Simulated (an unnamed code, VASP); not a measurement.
# YN in VASP and in the unnamed code

Contents of INCAR:

```
SYSTEM = YN
PREC = Accurate ; ENCUT = 600
EDIFF = 1E-6 ; ISMEAR = 0
SIGMA = 0.1 ; LREAL = .False.
LASPH = .True. ; NELM = 120
ALGO = Normal ; ISIF = 2
LWAVE = .False. ; LCHARG = .False.
GGA = RE ; NBANDS = 15
GGA_COMPAT = .False.
```

Contents of KPOINTS:

```
Automatic mesh
0
Gamma
  6 6 6
  0 0 0
```

File POSCAR:

```
YN
1.0
    0.0000000000      2.5162044649      2.5162044649
    2.5162044649      0.0000000000      2.5162044649
    2.5162044649      2.5162044649      0.0000000000
Y N
1 1
Direct
    0.0000000000      0.0000000000      0.0000000000
    0.7500000000      0.7500000000      0.7500000000
```

Input for the unnamed code:

```yaml
crystal:
  lattice:
    - [0.0, 2.5162044649, 2.5162044649]
    - [2.5162044649, 0.0, 2.5162044649]
    - [2.5162044649, 2.5162044649, 0.0]
  atoms:
    - { symbol: "Y", position: [0.0, 0.0, 0.0] }
    - { symbol: "N", position: [0.75, 0.75, 0.75] }
basis:
  ecutwfc: 420
kpoints:
  mp_grid: { grid: [6, 6, 6] }
hamiltonian:
  xc: revpbe
scf:
  occupations: { method: gaussian, width: 0.1 }
  eigensolver: { mixed_precision: false }
  max_iter: 30
  convergence: { dr2_threshold: "1e-11 eV" }
output:
  forces: true
  stress: true
  eigenvalues: true
```

Alike in both runs: task single point; functional revPBE; k mesh 6 × 6 × 6; occupations gaussian, width 0.1 eV; no spin polarisation.

```csv
,VASP,unnamed code
version,VASP 6.6.1,unnamed code
potentials or method,"VASP PAW PBE potentials, release 64 (Y_sv, N), cutoff 600 eV","scalar-relativistic, plane waves, PAW"
valence electrons in the cell,16,16
```

|  | VASP | unnamed code | unnamed code less VASP |
| --- | --- | --- | --- |
| gap on the k mesh at the Fermi level (eV) | 2.42 | 2.42 | +0.005 |
| least direct gap on the mesh (eV) | 2.42 | 2.43 | +0.005 |
| pressure (GPa) | 22.9 | 23.2 | +0.28 |

VASP's potentials were made for PBE, not for revPBE. With one functional, cell and mesh, what is left measures potentials, basis and numerics.

Run times:

|  | VASP | unnamed code |
| --- | --- | --- |
| wall time | not given | 2 s |
| run on | 1 core | 1 thread |
| processor | Intel Xeon 8259CL | not recorded |
| launch command | `mpirun -np 1 vasp_std > vasp.out` | `dft run input.yaml --threads 1 --pin off --max-ram 1331MiB --backend cpu --events-out ev --progress --plain --runs-dir out` |

Each time is that of a single run on a shared host, so it is rough. A time includes anything else that the run computed. The unnamed code was a development build. These times show the scale of the cost.
